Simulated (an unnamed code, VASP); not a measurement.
# One calculation of Al3SbP2, two programs

INCAR

```
ALGO = Normal
EDIFF = 1E-6
ENCUT = 520
GGA = PE
ISIF = 2
ISMEAR = 0
LASPH = T
LCHARG = T
LELF = T
LREAL = F
LVHAR = T
LWAVE = F
NBANDS = 21
NELM = 80
PREC = Accurate
SIGMA = 0.01
```

File KPOINTS:

```
k-points
0
Gamma
  8 8 8
```

POSCAR

```
Al3SbP2
1.0
   -2.0693763016      2.0693763016      8.7767475384
    2.0693763016     -2.0693763016      8.7767475384
    2.0693763016      2.0693763016     -8.7767475384
P Al Sb
2 3 1
Direct
    0.1734243655      0.1734243655      0.0000000000
    0.8265756345      0.8265756345      0.0000000000
    0.7500000000      0.2500000000      0.5000000000
    0.4035406610      0.9035406610      0.5000000000
    0.0964593390      0.5964593390      0.5000000000
    0.5000000000      0.5000000000      0.0000000000
```

Input for the unnamed code:

```yaml
crystal:
  lattice:
    - [-2.0693763016, 2.0693763016, 8.7767475384]
    - [2.0693763016, -2.0693763016, 8.7767475384]
    - [2.0693763016, 2.0693763016, -8.7767475384]
  atoms:
    - { symbol: P, position: [0.1734243655, 0.1734243655, 0.0] }
    - { symbol: Al, position: [0.75, 0.25, 0.5] }
    - { symbol: P, position: [0.8265756345, 0.8265756345, 0.0] }
    - { symbol: Al, position: [0.403540661, 0.903540661, 0.5] }
    - { symbol: Sb, position: [0.5, 0.5, 0.0] }
    - { symbol: Al, position: [0.096459339, 0.596459339, 0.5] }
kpoints:
  mp_grid: { grid: [8, 8, 8] }
hamiltonian:
  xc: pbe
scf:
  occupations: { method: fixed }
  n_extra_bands: 5
output:
  forces: true
  stress: true
  eigenvalues: true
```

Alike in both runs: task single point; functional PBE; k mesh 8 × 8 × 8; no spin polarisation.

|  | VASP | unnamed code |
| --- | --- | --- |
| version | VASP 6.6.1 | unnamed code |
| potentials or method | VASP PAW PBE potentials, release 64 (P, Al, Sb) | plane waves, PAW |
| plane-wave cutoff (eV) | 520 | 420 |
| occupations | gaussian, width 0.01 eV | fixed |
| valence electrons in the cell | 24 | 34 |

```csv
,VASP,unnamed code,unnamed code less VASP
gap on the k mesh at the Fermi level (eV),1.06,1.07,+0.006
pressure (GPa),-3.5,-3.6,-0.04
rms of the force components (eV/Å),0.012,0.022,+0.0103
```

VASP's potentials hold 24 valence electrons a cell and the unnamed code's 34, so a difference there can come from the potentials and not from the codes.

Spin-orbit coupling is off throughout.

Run times:

- unnamed code: 13 s of wall time on 2 threads of an Intel Xeon Platinum 8259CL (Skylake/Cascade Lake), started by `dft run input.yaml --threads 2 --pin off --max-ram 3686MiB --backend cpu --events-out ev --progress --plain --runs-dir out`.

Each time is that of a single run on a host shared with other jobs, which can slow it. A run may also have computed things that aren't shown. The unnamed code was a development build.
